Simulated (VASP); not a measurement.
# BN: single point with LDA

BN:

```
B N
1.0
     0.00000    3.27841    2.15278
     1.24482    0.00000    2.15278
     1.24482    3.27841    0.00000
B N
1 1
Direct
  0.00013 0.00013 0.99987
  0.66657 0.66657 0.33343
```

| Quantity | Value |
| --- | --- |
| Program | VASP 6.6.1 |
| Task | single point |
| Functional | LDA |
| Potentials or basis | VASP PAW LDA potentials, release 64 (B, N) |
| Cutoff | 600 eV |
| k mesh | 8 × 8 × 8 |
| Occupations | gaussian, width 0.02 eV |
| Spin | no spin polarisation |
| Dipole correction | no |
| Further INCAR settings | ALGO = Normal; EDIFF = 1e-06; NBANDS = 11 |

```json
{"Pressure": "0.5 GPa", "Band gap on the k mesh": "3.27 eV (least direct gap 4.70 eV)"}
```

Stress tensor (GPa, compression positive):
```
 0.85  0.00  0.00
 0.00 -0.24  0.00
 0.00  0.00  0.84
```

Levels at points of the mesh, in eV from the valence-band top:
```csv
k point,band 1,band 2,band 3,band 4,band 5,band 6,band 7,band 8,band 9
"(0.00, 0.00, 0.00)",-17.99,-4.42,-1.56,-1.56,4.74,11.36,11.48,12.98,14.94
"(0.50, 0.00, 0.00)",-14.65,-9.19,-4.41,-1.21,4.29,9.87,13.23,15.95,20.26
"(0.50, 0.50, 0.00)",-14.72,-9.33,-4.41,-0.48,5.88,9.37,11.95,13.79,19.48
"(0.50, 0.00, 0.50)",-17.64,-6.74,-1.60,-1.55,9.93,11.30,11.41,12.56,16.27
"(0.00, 0.50, 0.50)",-14.54,-9.02,-4.48,-1.87,3.27,9.85,14.54,19.01,20.38
```

Wall time 17 s on 1 thread of Intel(R) Xeon(R) Platinum 8375C CPU @ 2.90GHz (Ice Lake) (shared host), peak memory 0.14 GiB.

A k mesh can miss the band edges.
